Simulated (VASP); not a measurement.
Crystal: Zr5N.

```
CELL_PARAMETERS angstrom
5.20911 0.00000 0.00000
-2.60456 4.51122 0.00000
0.00000 0.00000 4.10997
ATOMIC_POSITIONS crystal
Zr 0.00000 0.50000 0.50000
Zr 0.33333 0.66667 0.00000
Zr 0.66667 0.33333 0.00000
Zr 0.50000 0.00000 0.50000
Zr 0.50000 0.50000 0.50000
N 0.00000 0.00000 0.00000
```

The cell was generated, and may not be a known phase.

```yaml
Program: VASP 6.6.1
Task: relaxation of cell and atoms
Functional: PBE
Potentials_or_basis: VASP PAW PBE potentials, release 64 (Zr_sv, N)
Cutoff: 600 eV
k_mesh: 6 × 6 × 4
Occupations: gaussian, width 0.1 eV
Spin: no spin polarisation
```

At the start: pressure 50.6 GPa; volume 16.10 Å³/atom.

Question: How do energy, volume and symmetry change on relaxing?

Answer: Over 9 steps the energy falls by 944.9 meV/atom and the volume is 23.58 Å³/atom (+46.5 %); space group P6/mmm (No. 191, to 0.1 Å) before and after.

The path:
```tsv
step	energy change (eV)	largest force (eV/Å)	pressure (GPa)	volume (Å³)
1	0.0000	0.0000	50.59	96.58
2	-3.8181	0.0000	-11.12	185.99
3	-5.5605	0.0000	0.04	142.96
4	-5.5613	0.0000	-0.44	144.06
5	-5.6078	0.0000	-0.28	143.24
6	-5.6665	0.0000	0.51	140.53
7	-5.6669	0.0000	0.57	140.29
8	-5.6668	0.0000	-0.62	142.69
9	-5.6693	0.0000	-0.03	141.47
```

Final structure:
```xyz
6
Lattice="5.6094 0.0000 0.0000 -2.8047 4.8579 0.0000 0.0000 0.0000 5.1918" Properties=species:S:1:pos:R:3 pbc="T T T"
Zr   -1.4023    2.4289    2.5959
Zr    0.0000    3.2386    0.0000
Zr    2.8047    1.6193    0.0000
Zr    2.8047    0.0000    2.5959
Zr    1.4023    2.4289    2.5959
N     0.0000    0.0000    0.0000
```

Caveat: the k points lie up to 0.30 Å⁻¹ apart in the final cell, too coarse for converged energies and pressures of a metal; the volume moved by over 15 % at a fixed basis, so the end points are rough.

Run time: the PBE cell relaxation behind this (6 atoms in its input) took 10 min (wall time) on one MPI rank of AMD EPYC 9R45 (Zen 5). The command was `mpirun -np 1 vasp_std > vasp.out`. The host was shared, so the time is rough.
